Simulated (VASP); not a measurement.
# In2Te2O (P-3m1) in VASP: a series of runs

In2Te2O is run at these levels: PBE; tasks: single point, relaxation of cell and atoms.

All numbers are computed with VASP 6.6.1; they aren't measurements. Logs are shortened: lines on timing, memory, paths and dates and some standing lists are left out, and cuts for length are marked.

### 1 The cell of the first run

It takes space group P-3m1 (No. 164, trigonal). The conventional cell has a = 4.552 Å, b = 4.552 Å, c = 9.189 Å, α = 90.00°, β = 90.00°, γ = 120.00°. In (site symmetry 3m) has 1 O at 1.97 Å within 2.6 Å. Within 3.9 Å of Te (site symmetry 3m) lie 3 In at 2.90 Å and 3 Te at 3.86 Å. O (site symmetry -3m) has 2 In at 1.97 Å within 2.6 Å.

The cell was generated, and may not be a known phase.

### 2 Single point, PBE

File INCAR:

```
SYSTEM = In2Te2O
PREC = Accurate
ENCUT = 520
EDIFF = 1E-6
ISMEAR = 0
SIGMA = 0.15
LREAL = .False.
LASPH = .True.
NELM = 100
ALGO = Normal
ISIF = 2
LWAVE = .False.
LCHARG = .False.
GGA = PE
NBANDS = 30
```

File KPOINTS:

```
regular mesh
0
Gamma
  3 3 2
  0 0 0
```

File POSCAR:

```
In2Te2O
1.0
    4.5517724217      0.0000000000      0.0000000000
   -2.2758862108      3.9419505494      0.0000000000
    0.0000000000      0.0000000000      9.1890335063
In Te O
2 2 1
Direct
    0.0000000000      0.0000000000      0.7857588942
    0.0000000000      0.0000000000      0.2142411058
    0.3333333333      0.6666666667      0.3464681615
    0.6666666667      0.3333333333      0.6535318385
    0.0000000000      0.0000000000      0.0000000000
```

Potentials or basis: VASP PAW PBE potentials, release 64 (In_d, Te, O).

Started as:

```console
$ cat potpaw_PBE.64/In_d/POTCAR potpaw_PBE.64/Te/POTCAR potpaw_PBE.64/O/POTCAR > POTCAR
$ mpirun -np 1 vasp_std > vasp.out
```

OUTCAR:

```text
SYSTEM = In2Te2O
   PREC = Accurate
   ENCUT = 520
   EDIFF = 1E-6
   ISMEAR = 0
   LREAL = .False.
   LASPH = .True.
   NELM = 100
   ISIF = 2
   GGA = PE

 ion  position               nearest neighbor table
   1  0.000  0.000  0.786-   5 1.97   4 2.90   4 2.90   4 2.90   2 3.94
   2  0.000  0.000  0.214-   5 1.97   3 2.90   3 2.90   3 2.90   1 3.94
   3  0.333  0.667  0.346-   2 2.90   2 2.90   2 2.90
   4  0.667  0.333  0.654-   1 2.90   1 2.90   1 2.90
   5  0.000  0.000  0.000-   1 1.97   2 1.97

  LATTYP: Found a hexagonal cell.
 ALAT       =     4.5517724217
 C/A-ratio  =     2.0187814010

  Lattice vectors:

 A1 = (   4.5517724217,   0.0000000000,   0.0000000000)
 A2 = (  -2.2758862108,   3.9419505494,   0.0000000000)
 A3 = (   0.0000000000,   0.0000000000,   9.1890335063)

Analysis of symmetry for initial positions (statically):
=====================================================================
 Subroutine PRICEL returns:
 Original cell was already a primitive cell.

 Routine SETGRP: Setting up the symmetry group for a
 hexagonal supercell.

 Subroutine GETGRP returns: Found 12 space group operations
 (whereof 12 operations were pure point group operations)
 out of a pool of 24 trial point group operations.

The static configuration has the point symmetry D_3d.

Analysis of symmetry for dynamics (positions and initial velocities):
=====================================================================
 Subroutine PRICEL returns:
 Original cell was already a primitive cell.

 Routine SETGRP: Setting up the symmetry group for a
 hexagonal supercell.

 Subroutine GETGRP returns: Found 12 space group operations
 (whereof 12 operations were pure point group operations)
 out of a pool of 24 trial point group operations.

The dynamic configuration has the point symmetry D_3d.

 Subroutine INISYM returns: Found 12 space group operations
 (whereof 12 operations are pure point group operations),
 and found     1 'primitive' translations

----------------------------------------------------------------------------------------

                                     Primitive cell

  volume of cell :     164.8776

  direct lattice vectors                    reciprocal lattice vectors
     4.551772422  0.000000000  0.000000000     0.219694639  0.126840759  0.000000000
    -2.275886211  3.941950549  0.000000000     0.000000000  0.253681518  0.000000000
     0.000000000  0.000000000  9.189033506     0.000000000  0.000000000  0.108825373

  length of vectors
     4.551772422  4.551772422  9.189033506     0.253681518  0.253681518  0.108825373

  position of ions in fractional coordinates (direct lattice)
     0.000000000  0.000000000  0.785758894
     0.000000000  0.000000000  0.214241106
     0.333333333  0.666666667  0.346468161
     0.666666667  0.333333333  0.653531839
     0.000000000  0.000000000  0.000000000

  ion indices of the primitive-cell ions
   primitive index   ion index
                 1           1
                 2           2
                 3           3
                 4           4
                 5           5

----------------------------------------------------------------------------------------

 KPOINTS: regular mesh

Automatic generation of k-mesh.
 Grid dimensions read from file:
 generate k-points for:    3    3    2

 Generating k-lattice:

  Cartesian coordinates                     Fractional coordinates (reciprocal lattice)
     0.073231546  0.042280253  0.000000000     0.333333333  0.000000000  0.000000000
     0.000000000  0.084560506  0.000000000     0.000000000  0.333333333  0.000000000
     0.000000000  0.000000000  0.054412687     0.000000000  0.000000000  0.500000000

  Length of vectors
     0.084560506  0.084560506  0.054412687

  Shift w.r.t. Gamma in fractional coordinates (k-lattice)
     0.000000000  0.000000000  0.000000000

 Subroutine IBZKPT returns following result:
 ===========================================

 Found      6 irreducible k-points:

 Following reciprocal coordinates:
            Coordinates               Weight
  0.000000  0.000000  0.000000      1.000000
  0.333333  0.000000  0.000000      6.000000
  0.333333  0.333333  0.000000      2.000000
  0.000000  0.000000  0.500000      1.000000
  0.333333  0.000000  0.500000      6.000000
  0.333333  0.333333  0.500000      2.000000
   k-points           NKPTS =      6   k-points in BZ     NKDIM =      6   number of bands    NBANDS=     30
   number of dos      NEDOS =    301   number of ions     NIONS =      5
   total plane-waves  NPLWV =  90720
   dimension x,y,z NGX =    36 NGY =   36 NGZ =   70
   dimension x,y,z NGXF=    72 NGYF=   72 NGZF=  140
   ions per type =               2   2   1
   NGX,Y,Z   is equivalent  to a cutoff of  13.15, 13.15, 12.66 a.u.
   NGXF,Y,Z  is equivalent  to a cutoff of  26.30, 26.30, 25.33 a.u.
 SYSTEM =  In2Te2O
   PREC   = accura    normal or accurate (medium, high low for compatibility)
   ISTART =      0    job   : 0-new  1-cont  2-samecut
   ICHARG =      2    charge: 1-file 2-atom 10-const
   ISPIN  =      1    spin polarized calculation?
   LNONCOLLINEAR =      F non collinear calculations
   LSORBIT =      F    spin-orbit coupling
   LASPH  =      T    aspherical Exc in radial PAW
   ENCUT  =  520.0 eV  38.22 Ry    6.18 a.u.   8.46  8.46 17.09*2*pi/ulx,y,z
   NELM   =    100;   NELMIN=  2; NELMDL= -5     # of ELM steps
   EDIFF  = 0.1E-05   stopping-criterion for ELM
   LREAL  =      F    real-space projection
   EDIFFG = 0.1E-04   stopping-criterion for IOM
   NSW    =      0    number of steps for IOM
   IBRION =     -1    ionic relax: 0-MD 1-quasi-New 2-CG
   NFREE  =      0    steps in history (QN), initial steepest desc. (CG)
   ISIF   =      2    stress and relaxation
   ISYM   =      2    0-nonsym 1-usesym 2-fastsym
   POTIM  = 0.5000    time-step for ionic-motion
   TEBEG  =    0.0;   TEEND  =   0.0 temperature during run
   PSTRESS=    0.0 pullay stress
   NELECT =      44.0000    total number of electrons
   NUPDOWN=      -1.0000    fix difference up-down
   EMIN   =  10.00;   EMAX   =-10.00  energy-range for DOS
   EFERMI =   0.00;   METHOD = LEGACY
   ISMEAR =     0;   SIGMA  =   0.15  broadening in eV -4-tet -1-fermi 0-gaus
   EFERMI_NEDOS =   21; number of points for ismear=-14 and -15
   IALGO  =     38    algorithm
   IMIX   =      4    mixing-type and parameters
     AMIX     =   0.40;   BMIX     =  1.00
     AMIX_MAG =   1.60;   BMIX_MAG =  1.00
  volume/ion in A,a.u.               =      32.98       222.53
  Fermi-wavevector in a.u.,A,eV,Ry     =   1.053995  1.991762 15.114786  1.110905
  Thomas-Fermi vector in A             =   2.189138
   LORBIT       =      0    0 simple, 1 ext, 2 COOP (PROOUT), +10 PAW based schemes
   GGA     = PE    functional components
   LHFCALC =     F    Hartree Fock is set to
   AEXX    =    0.0000 exact exchange contribution
   IVDW    =     0    specifies the selected vdW correction
   LEPSILON=     F    determine dielectric tensor
   LRPA    =     F    only Hartree local field effects (RPA)
 non-spin polarized calculation
 Gauss-broadening in eV      SIGMA  =   0.15
  energy-cutoff  :      520.00
  volume of cell :      164.88
 maximum number of plane-waves:      4498
 NGX is ok and might be reduce to    36

 number of electron      43.9999999 magnetization

 Free energy of the ion-electron system (eV)
  ---------------------------------------------------
  ext. energy  EPLUGINS =         0.00000000
  ---------------------------------------------------
  free energy    TOTEN  =       -18.87898777 eV

  energy without entropy =      -18.87856651  energy(sigma->0) =      -18.87877714

 E-fermi :   3.0432     XC(G=0):  -8.1448

 val. band max:        2.7210361162   @ k =   0.0000   0.0000   0.0000
 cond. band min:       3.3121034391   @ k =   0.0000   0.0000   0.0000
 fundamental gap:      0.5910673229
 Fermi energy:         3.0431549771

 k-point     1 :       0.0000    0.0000    0.0000
  band No.  band energies     occupation
      1     -14.2194      2.00000
      2     -11.0929      2.00000
      3     -10.9263      2.00000
      4     -10.9263      2.00000
      5     -10.9262      2.00000
      6     -10.9262      2.00000
[... 22 lines left out ...]
     29       7.7752      0.00000
     30       9.0070      0.00000

 k-point     2 :       0.3333    0.0000    0.0000
  band No.  band energies     occupation
      1     -14.2126      2.00000
      2     -11.0795      2.00000
      3     -10.9754      2.00000
      4     -10.9682      2.00000
      5     -10.9061      2.00000
      6     -10.9048      2.00000
[... 22 lines left out ...]
     29       9.1993      0.00000
     30       9.6400      0.00000

 k-point     3 :       0.3333    0.3333    0.0000
  band No.  band energies     occupation
      1     -14.2093      2.00000
      2     -11.0684      2.00000
      3     -10.9912      2.00000
      4     -10.9912      2.00000
      5     -10.9021      2.00000
      6     -10.9021      2.00000
[... 22 lines left out ...]
     29       9.1336      0.00000
     30      10.1649      0.00000

 k-point     4 :       0.0000    0.0000    0.5000
  band No.  band energies     occupation
      1     -14.2192      2.00000
      2     -11.0940      2.00000
      3     -10.9265      2.00000
      4     -10.9265      2.00000
      5     -10.9260      2.00000
      6     -10.9260      2.00000
[... 22 lines left out ...]
     29       7.4421      0.00000
     30       9.3112      0.00000

 k-point     5 :       0.3333    0.0000    0.5000
  band No.  band energies     occupation
      1     -14.2124      2.00000
      2     -11.0807      2.00000
      3     -10.9732      2.00000
      4     -10.9701      2.00000
      5     -10.9060      2.00000
      6     -10.9048      2.00000
[... 22 lines left out ...]
     29       9.3522      0.00000
     30       9.7096      0.00000

 k-point     6 :       0.3333    0.3333    0.5000
  band No.  band energies     occupation
      1     -14.2090      2.00000
      2     -11.0701      2.00000
      3     -10.9909      2.00000
      4     -10.9909      2.00000
      5     -10.9021      2.00000
      6     -10.9021      2.00000
[... 22 lines left out ...]
     29       9.2133      0.00000
     30       9.3347      0.00000

------------------------ aborting loop because EDIFF is reached ----------------------------------------

  FORCE on cell =-STRESS in cart. coord.  units (eV):
  Direction    XX          YY          ZZ          XY          YZ          ZX
  --------------------------------------------------------------------------------------
  -------------------------------------------------------------------------------------
  Total       -0.1306440     -0.1306440      1.0231112     -0.0000000      0.0000000     -0.0000000
  in kB       -1.2695171     -1.2695171      9.9419569     -0.0000000      0.0000000     -0.0000000
  external PRESSURE =       2.4676409 kB  Pullay stress =       0.0000000 kB

 VOLUME and BASIS-vectors are now :
 -----------------------------------------------------------------------------
  energy-cutoff  :      520.00
  volume of cell :      164.88
      direct lattice vectors                 reciprocal lattice vectors
     4.551772422  0.000000000  0.000000000     0.219694639  0.126840759  0.000000000
    -2.275886211  3.941950549  0.000000000     0.000000000  0.253681518  0.000000000
     0.000000000  0.000000000  9.189033506     0.000000000  0.000000000  0.108825373

 POSITION                                       TOTAL-FORCE (eV/Angst)
 -----------------------------------------------------------------------------------
      0.00000      0.00000      7.22036         0.000000     -0.000000     -0.075861
      0.00000      0.00000      1.96867        -0.000000      0.000000      0.075861
     -0.00000      2.62797      3.18371        -0.000000     -0.000000     -0.049515
      2.27589      1.31398      6.00533         0.000000      0.000000      0.049515
      0.00000      0.00000      0.00000        -0.000000      0.000000     -0.000000
 -----------------------------------------------------------------------------------
    total drift:                                0.000000      0.000000      0.000000

  FREE ENERGIE OF THE ION-ELECTRON SYSTEM (eV)
  ---------------------------------------------------
  free  energy   TOTEN  =       -18.8789877737 eV

  energy  without entropy=      -18.8785665068  energy(sigma->0) =      -18.87877714
```

It took 100 s on 1 thread of Intel Xeon 8259CL, shared host; peak memory 0.26 GiB.

Results:

```yaml
Free_energy: -18.8790 eV
Pressure: 0.2 GPa
Largest_force: 0.076 eV/Å
Band_gap_on_the_k_mesh: 0.59 eV
```

Forces in eV/Å, atoms in the order of the input:
```
In   0.000  0.000 -0.076
In   0.000  0.000  0.076
Te   0.000  0.000 -0.050
Te   0.000  0.000  0.050
O    0.000  0.000  0.000
```

Levels at points of the mesh, in eV from the valence-band top:
```tsv
k point	band 19	band 20	band 21	band 22	band 23	band 24	band 25	band 26
(0.00, 0.00, 0.00)	-0.65	-0.24	0.00	0.00	0.59	2.16	4.29	4.30
(0.00, 0.00, 0.50)	-0.32	-0.32	-0.31	-0.31	1.09	2.08	4.26	4.69
```

Caveat: the k points lie up to 0.53 Å⁻¹ apart; semilocal functionals underestimate gaps, and a narrow one can read as zero; spin-orbit coupling is left out, which moves the levels of the heavy elements.

(Continued in part 2 of 2.)
